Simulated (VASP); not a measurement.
# AlGaN2 (Pmm2) in VASP: further runs, part 2 of 2

VASP 6.6.1. The steps go on from the part before.

## Step 3: Single point, LDA (uniaxial strain along a: -6.0 %)

File INCAR:

```
SYSTEM = AlGaN2
  PREC = Accurate
  ENCUT = 520
  EDIFF = 1E-6
  ISMEAR = 0
  SIGMA = 0.02
  LREAL = .False.
  LASPH = .True.
  NELM = 60
  ALGO = Normal
  ISIF = 2
  LWAVE = .False.
  LCHARG = .False.
  GGA = CA
  NBANDS = 21
```

File KPOINTS:

```
Automatic mesh
0
Gamma
  8 8 6
  0 0 0
```

File POSCAR:

```
AlGaN2
1.0
    2.9283692789      0.0000000000      0.0000000000
    0.0000000000      3.1620157639      0.0000000000
    0.0000000000      0.0000000000      4.4500951538
Al Ga N
1 1 2
Direct
    0.5000000000      0.5000000000      0.5025341084
    0.0000000000      0.0000000000      0.0031166041
    0.5000000000      0.0000000000      0.7377996916
    0.0000000000      0.5000000000      0.2565495958
```

Potentials or basis: VASP PAW LDA potentials, release 64 (Al, Ga_d, N).

The run is started by

```
$ cat potpaw_LDA.64/Al/POTCAR potpaw_LDA.64/Ga_d/POTCAR potpaw_LDA.64/N/POTCAR > POTCAR
$ mpirun -np 1 vasp_std > vasp.out
```

OUTCAR:

```text
SYSTEM = AlGaN2
   PREC = Accurate
   ENCUT = 520
   EDIFF = 1E-6
   ISMEAR = 0
   LREAL = .False.
   LASPH = .True.
   NELM = 60
   ISIF = 2
   GGA = CA

 ion  position               nearest neighbor table
   1  0.500  0.500  0.503-   4 1.83   4 1.83   3 1.90   3 1.90   2 3.10   2 3.10   2 3.10   2 3.10
                             2 3.10   2 3.10   2 3.10   2 3.10
   2  0.000  0.000  0.003-   3 1.88   3 1.88   4 1.94   4 1.94   1 3.10   1 3.10   1 3.10   1 3.10
                             1 3.10   1 3.10   1 3.10   1 3.10
   3  0.500  0.000  0.738-   2 1.88   2 1.88   1 1.90   1 1.90
   4  0.000  0.500  0.257-   1 1.83   1 1.83   2 1.94   2 1.94

[... 780 lines left out ...]
  -------------------------------------------------------------------------------------
  Total        7.1036339     -1.6478823      1.2072099      0.0000000      0.0000000      0.0000000
  in kB      276.2052833    -64.0733745     46.9390394      0.0000000      0.0000000      0.0000000
  external PRESSURE =      86.3569828 kB  Pullay stress =       0.0000000 kB

 VOLUME and BASIS-vectors are now :
 -----------------------------------------------------------------------------
  energy-cutoff  :      520.00
  volume of cell :       41.21
      direct lattice vectors                 reciprocal lattice vectors
     2.928369279  0.000000000  0.000000000     0.341486986  0.000000000  0.000000000
     0.000000000  3.162015764  0.000000000     0.000000000  0.316253958  0.000000000
     0.000000000  0.000000000  4.450095154     0.000000000  0.000000000  0.224714296

 POSITION                                       TOTAL-FORCE (eV/Angst)
 -----------------------------------------------------------------------------------
      1.46418      1.58101      2.23632         0.000000      0.000000      0.447976
      0.00000      0.00000      0.01387         0.000000      0.000000      0.525553
      1.46418      0.00000      3.28328         0.000000      0.000000     -0.533746
      0.00000      1.58101      1.14167         0.000000      0.000000     -0.439783
 -----------------------------------------------------------------------------------
    total drift:                                0.000000      0.000000      0.000079

  FREE ENERGIE OF THE ION-ELECTRON SYSTEM (eV)
  ---------------------------------------------------
  free  energy   TOTEN  =       -30.1043591805 eV

  energy  without entropy=      -30.1043591805  energy(sigma->0) =      -30.10435918
```

OSZICAR:

```text
N       E                     dE             d eps       ncg     rms          rms(c)
DAV:   1     0.168945707175E+03    0.16895E+03   -0.13044E+04  4738   0.186E+03
DAV:   2    -0.152088141837E+02   -0.18415E+03   -0.17115E+03  4596   0.413E+02
DAV:   3    -0.345971280104E+02   -0.19388E+02   -0.19170E+02  4953   0.105E+02
DAV:   4    -0.350631633102E+02   -0.46604E+00   -0.46535E+00  5051   0.172E+01
DAV:   5    -0.350714905401E+02   -0.83272E-02   -0.83267E-02  4943   0.220E+00    0.119E+01
DAV:   6    -0.301866130149E+02    0.48849E+01   -0.14653E+01  6489   0.555E+01    0.400E+00
DAV:   7    -0.301698921084E+02    0.16721E-01   -0.10771E+00  4583   0.776E+00    0.270E+00
DAV:   8    -0.301168490567E+02    0.53043E-01   -0.19409E-01  5500   0.433E+00    0.929E-01
DAV:   9    -0.301041350994E+02    0.12714E-01   -0.40603E-02  5829   0.304E+00    0.302E-01
DAV:  10    -0.301044439812E+02   -0.30888E-03   -0.58375E-03  4863   0.528E-01    0.112E-01
DAV:  11    -0.301043666618E+02    0.77319E-04   -0.25073E-04  5257   0.119E-01    0.365E-02
DAV:  12    -0.301043587097E+02    0.79521E-05   -0.40252E-05  5487   0.828E-02    0.987E-03
DAV:  13    -0.301043591805E+02   -0.47076E-06   -0.33803E-06  3886   0.124E-02
   1 F= -.30104359E+02 E0= -.30104359E+02  d E =-.202289E-17
```

stdout:

```text
POSCAR found type information on POSCAR AlGaN
 POSCAR found :  3 types and       4 ions
 scaLAPACK will be used
 LDA part: xc-table for (Slater(with rela. corr.)+CA(PZ))
 , standard interpolation
 POSCAR, INCAR and KPOINTS ok, starting setup
 FFT: planning ... GRIDC
 FFT: planning ... GRID_SOFT
 FFT: planning ... GRID
 WAVECAR not read
 entering main loop
```

Wall time 1.8 min (1 thread of Intel Xeon 8259CL, shared host); peak memory 0.2 GiB.

Results:

* Free energy: -30.1044 eV
* Pressure: 8.6 GPa
* Largest force: 0.534 eV/Å
* Band gap on the k mesh: 2.74 eV (least direct gap 2.77 eV)

Forces in eV/Å, atoms in the order of the input:
```
Al   0.000  0.000  0.448
Ga   0.000  0.000  0.526
N    0.000  0.000 -0.534
N    0.000  0.000 -0.440
```

Levels at points of the mesh, in eV from the valence-band top:
```
           k point  band 9  band 10  band 11  band 12  band 13  band 14  band 15  band 16  band 17  band 18
(0.00, 0.00, 0.00)   -3.17    -2.06    -0.75    -0.57     0.00     2.77     3.14     8.07    10.15    11.47
(0.50, 0.00, 0.00)   -5.01    -3.51    -3.44    -1.45    -1.23     6.88     6.96     7.60     8.00     9.55
(0.00, 0.50, 0.00)   -5.10    -3.79    -3.71    -0.93    -0.57     7.02     7.20     8.78     9.20     9.92
(0.50, 0.50, 0.00)   -5.39    -2.92    -2.88    -2.88    -2.84     2.74     2.87     5.95     8.40    12.41
(0.00, 0.00, 0.50)   -3.14    -2.33    -1.72    -1.44    -0.79     4.83     4.99     8.15     9.59    10.81
(0.50, 0.00, 0.50)   -6.78    -1.49    -1.44    -1.26    -1.11     4.86     6.27     8.86     9.17     9.57
(0.00, 0.50, 0.50)   -7.05    -1.37    -1.15    -0.91    -0.47     5.37     6.65     8.99     9.09    10.22
(0.50, 0.50, 0.50)   -4.83    -4.58    -3.83    -3.80    -3.77     5.50     5.73     8.89    10.48    10.51
```

Caveat: the cell differs from its parent crystal (uniaxial strain along a: -6.0 %); the stress differs along the axes, from -6 to 28 GPa.

## Step 4: Single point, LDA (uniaxial strain along a: -4.0 %, then relaxed in part)

File INCAR:

```
  PREC = Accurate
  ENCUT = 520
  EDIFF = 1E-6
  ISMEAR = 0
  SIGMA = 0.02
  LREAL = F
  LASPH = T
  NELM = 80
  ALGO = Normal
  ISIF = 2
  LWAVE = F
  LCHARG = F
  NBANDS = 21
```

File KPOINTS:

```
Automatic mesh
0
Gamma
  8 8 6
```

File POSCAR:

```
AlGaN2
1.0
    2.9906750082      0.0000000000      0.0000000000
    0.0000000000      3.1032418286      0.0000000000
    0.0000000000      0.0000000000      4.4869246474
Al Ga N
1 1 2
Direct
    0.5000000000      0.5000000000      0.5025341084
    0.0000000000      0.0000000000      0.0031166041
    0.5000000000      0.0000000000      0.7377996916
    0.0000000000      0.5000000000      0.2565495958
```

The run is started by

```
$ cat potpaw_LDA.64/Al/POTCAR potpaw_LDA.64/Ga_d/POTCAR potpaw_LDA.64/N/POTCAR > POTCAR
$ mpirun -np 1 vasp_std > vasp.out
```

Wall time 1.7 min (1 thread of Intel Xeon 8259CL, shared host); peak memory 0.2 GiB.

Results (log left out):

- Free energy: -30.2385 eV
- Pressure: 5.5 GPa
- Largest force: 0.040 eV/Å
- Band gap on the k mesh: 2.90 eV (least direct gap 2.94 eV)

Forces on the atoms (eV/Å):
```
Al   0.000  0.000  0.010
Ga   0.000  0.000  0.007
N    0.000  0.000 -0.040
N    0.000  0.000  0.023
```

Stress tensor (GPa, compression positive):
```
14.67  0.00  0.00
 0.00  0.87  0.00
 0.00  0.00  1.03
```

Levels at points of the mesh, in eV from the valence-band top:
| k point | band 11 | band 12 | band 13 | band 14 | band 15 | band 16 |
| --- | --- | --- | --- | --- | --- | --- |
| (0.00, 0.00, 0.00) | -0.61 | -0.33 | 0.00 | 2.94 | 3.40 | 8.02 |
| (0.50, 0.00, 0.00) | -3.39 | -1.21 | -0.95 | 7.04 | 7.19 | 7.97 |
| (0.00, 0.50, 0.00) | -3.53 | -0.90 | -0.57 | 7.13 | 7.28 | 8.57 |
| (0.50, 0.50, 0.00) | -2.77 | -2.74 | -2.72 | 2.90 | 2.93 | 5.96 |
| (0.00, 0.00, 0.50) | -1.49 | -1.36 | -0.86 | 5.06 | 5.15 | 8.04 |
| (0.50, 0.00, 0.50) | -1.20 | -1.11 | -0.84 | 5.05 | 6.43 | 9.04 |
| (0.00, 0.50, 0.50) | -1.10 | -0.89 | -0.47 | 5.29 | 6.62 | 9.10 |
| (0.50, 0.50, 0.50) | -3.66 | -3.65 | -3.64 | 5.63 | 5.74 | 8.92 |

Caveat: the cell differs from its parent crystal (uniaxial strain along a: -4.0 %, then relaxed in part); the stress differs along the axes, from 1 to 15 GPa.

## Step 5: The runs side by side

| cell | gap on the mesh (eV) | pressure (GPa) | largest force (eV/Å) |
| --- | --- | --- | --- |
| a = 2.928, b = 3.098, c = 4.534 Å, 4 atoms, atomic positions A | 2.70 | 8.2 | 0.05 |
| a = 2.928, b = 3.162, c = 4.450 Å, 4 atoms, atomic positions B | 2.74 | 8.6 | 0.53 |
| a = 2.991, b = 3.103, c = 4.487 Å, 4 atoms, atomic positions B | 2.90 | 5.5 | 0.04 |

Alike in all rows: task single point; level LDA; potentials or basis VASP PAW LDA potentials, release 64 (Al, Ga_d, N); no spin polarisation; k mesh 8 × 8 × 6; cutoff (eV) 520; smearing gaussian 0.02 eV.

Caveats: the stress differs along the axes, from 1 to 23 GPa (at least some runs); the stress differs along the axes, from -6 to 28 GPa (at least some runs); the stress differs along the axes, from 1 to 15 GPa (at least some runs).

Total energies depend on the potentials used, so only differences within one code and one set of settings carry meaning.
